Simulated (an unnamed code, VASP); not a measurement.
# CaSi2N3: VASP beside the unnamed code

```xyz
6
Lattice="5.2053 0.0000 0.0000 -2.6027 4.5080 0.0000 0.0000 0.0000 2.6043" Properties=species:S:1:pos:R:3 pbc="T T T"
Ca    0.0000    0.0000    1.3021
Si    2.6027    1.5027    1.3021
Si    0.0000    3.0053    1.3021
N    -1.3013    2.2540    0.0000
N     1.3013    2.2540    0.0000
N     2.6027    0.0000    0.0000
```

Change from the starting cell: species swapped into the DyB2Rh3 type (P6/mmm, No. 191).

Alike in both runs: task relaxation of cell and atoms; functional PBE; k mesh 12 × 12 × 14; occupations gaussian, width 0.1 eV; no spin polarisation.

|  | VASP | unnamed code |
| --- | --- | --- |
| version | VASP 6.6.1 | unnamed code |
| potentials or method | VASP PAW PBE potentials, release 64 (Ca_sv, Si, N) | scalar-relativistic, plane waves, PAW |
| plane-wave cutoff (eV) | 600 | 420 |
| valence electrons in the cell | 33 | 33 |

```csv
,VASP,unnamed code,unnamed code less VASP
"gap on the k mesh at the Fermi level, each at its own relaxed structure (eV)",none,none,-
relaxed volume (Å³/atom),10.18,10.17,-0.012
relaxed length of the cell vector where the two differ most in proportion (Å),2.606,2.605,-0.0014
```

A gap of «none» marks a metal or a gap that the smearing closes.

Time and hardware:

|  | VASP | unnamed code |
| --- | --- | --- |
| wall time | not given | 76 s |
| run on | 1 core | 1 thread |
| processor | virtual AMD Turin | Arm Neoverse V1 |
| launch command | `mpirun -np 1 vasp_std > vasp.out` | `dft run input.yaml --threads 1 --pin off --max-ram 2560MiB --backend cpu --events-out ev --progress --plain --runs-dir out` |

Each run was timed once on a host shared with other jobs, which can slow it. The unnamed code's time covers its whole relaxation, of 6 steps. The unnamed code was a development build.
